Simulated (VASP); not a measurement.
NaHf7O16 (a cell with a defect), 24 atoms in the cell. The cell holds a defect, 24 atoms: a = 7.471 Å, b = 6.784 Å, c = 7.336 Å, α = 63.75°, β = 65.72°, γ = 61.72°. 

- Program: VASP 6.6.1
- Task: single point
- Functional: r2SCAN
- Potentials or basis: VASP PAW PBE potentials, release 64 (Hf_pv, Na_pv, O)
- Cutoff: 580 eV
- k mesh: 1 × 1 × 1, shifted
- Occupations: fermi-dirac, width 0.01 eV
- Spin: no spin polarisation
- Dipole correction: no
- Charge: -3
- Further INCAR settings: ALGO = Normal; EDIFF = 1e-06; NBANDS = 104; NELECT = 176.0

Potentials or basis: VASP PAW PBE potentials, release 64 (Hf_pv, Na_pv, O).

Command:

```sh
$ cat potpaw_PBE.64/Hf_pv/POTCAR potpaw_PBE.64/Na_pv/POTCAR potpaw_PBE.64/O/POTCAR > POTCAR
$ cp INCAR.step1 INCAR
$ mpirun -np 1 vasp_std > vasp.out
$ cp INCAR.step2 INCAR
$ mpirun -np 1 vasp_std > vasp.out
```

Hardware: 1 thread of Intel Xeon 8481C, on a shared host.

**Question.** How long does it take, and how much memory?

**Answer.** It took 10 min on 1 thread of Intel Xeon 8481C (shared host), peak memory 0.52 GiB. Counts: k points 2.
